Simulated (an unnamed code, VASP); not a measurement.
# Two plane-wave programs on Ta3Ag

The input INCAR:

```
ALGO     = Fast           # electronic algorithm
EDIFF    = 1E-6           # SCF threshold, eV
EDIFFG   = -0.01          # ionic threshold
ENCUT    = 600            # plane-wave cutoff, eV
GGA      = PE             # functional
IBRION   = 2              # ionic algorithm
ISIF     = 3              # what is computed and relaxed
ISMEAR   = 0              # smearing method
LASPH    = T              # aspherical terms in the spheres
LCHARG   = F              # write CHGCAR
LREAL    = F              # projectors in reciprocal space
LUSENCCL = F            
LWAVE    = F              # write WAVECAR
NELM     = 60             # most SCF steps
NSW      = 100            # ionic steps
PREC     = Accurate       # precision mode
SIGMA    = 0.1            # smearing width, eV
```

KPOINTS

```
k-points
0
Gamma
  6 6 8
```

POSCAR

```
Ta3Ag
1.0
    5.8862548868      0.0000000000      0.0000000000
   -2.9431274434      5.0976462651      0.0000000000
    0.0000000000      0.0000000000      4.8364472235
Ta Ag
6 2
Direct
    0.8354379764      0.6708759529      0.2500000000
    0.1645620236      0.8354379764      0.7500000000
    0.3291240471      0.1645620236      0.2500000000
    0.1645620236      0.3291240471      0.7500000000
    0.8354379764      0.1645620236      0.2500000000
    0.6708759529      0.8354379764      0.7500000000
    0.3333333333      0.6666666667      0.2500000000
    0.6666666667      0.3333333333      0.7500000000
```

Input for the unnamed code:

```yaml
crystal:
  lattice:
    - [5.8862548868, 0.0, 0.0]
    - [-2.9431274434, 5.0976462651, 0.0]
    - [0.0, 0.0, 4.8364472235]
  atoms:
    - { symbol: Ta, position: [0.8354379764, 0.6708759529, 0.25] }
    - { symbol: Ta, position: [0.1645620236, 0.8354379764, 0.75] }
    - { symbol: Ta, position: [0.3291240471, 0.1645620236, 0.25] }
    - { symbol: Ta, position: [0.1645620236, 0.3291240471, 0.75] }
    - { symbol: Ta, position: [0.8354379764, 0.1645620236, 0.25] }
    - { symbol: Ta, position: [0.6708759529, 0.8354379764, 0.75] }
    - { symbol: Ag, position: [0.3333333333, 0.6666666667, 0.25] }
    - { symbol: Ag, position: [0.6666666667, 0.3333333333, 0.75] }
basis:
  ecutwfc: 420
kpoints:
  mp_grid: { grid: [6, 6, 8] }
hamiltonian:
  xc: pbe
scf:
  occupations: { method: gaussian, width: 0.1 }
output:
  forces: true
  stress: true
  eigenvalues: true
relax:
  adjacent_minimum: "off"
  f_tol: 0.01
  max_steps: 80
  cell: { stress_tol: 0.05 }
```

Alike in both runs: task relaxation of cell and atoms; functional PBE; k mesh 6 × 6 × 8; occupations gaussian, width 0.1 eV; no spin polarisation.

|  | VASP | unnamed code |
| --- | --- | --- |
| version | VASP 6.6.1 | unnamed code |
| potentials or method | VASP PAW PBE potentials, release 64 (Ta_pv, Ag) | scalar-relativistic, plane waves, PAW |
| plane-wave cutoff (eV) | 600 | 420 |
| valence electrons in the cell | 88 | 116 |

```csv
,VASP,unnamed code,unnamed code less VASP
"gap on the k mesh at the Fermi level, each at its own relaxed structure (eV)",none,none,-
relaxed volume (Å³/atom),18.11,18.11,+0.001
relaxed length of the cell vector where the two differ most in proportion (Å),4.865,4.864,-0.0011
```

A gap of «none» marks a metal or a gap that the smearing closes. VASP's potentials hold 88 valence electrons a cell and the unnamed code's 116, so a difference there can come from the potentials and not from the codes.

Spin-orbit coupling is off throughout.

Run times:

- unnamed code: 181 s of wall time on 1 thread of an Intel Xeon Platinum 8259CL (Skylake/Cascade Lake), started by `dft run input.yaml --threads 1 --pin off --max-ram 2560MiB --backend cpu --events-out ev --progress --plain --runs-dir out`.

Each run was timed once on a shared host, so it is rough. The unnamed code's time covers its whole relaxation, of 6 steps. The unnamed code was a development build. These times show the scale of the cost.
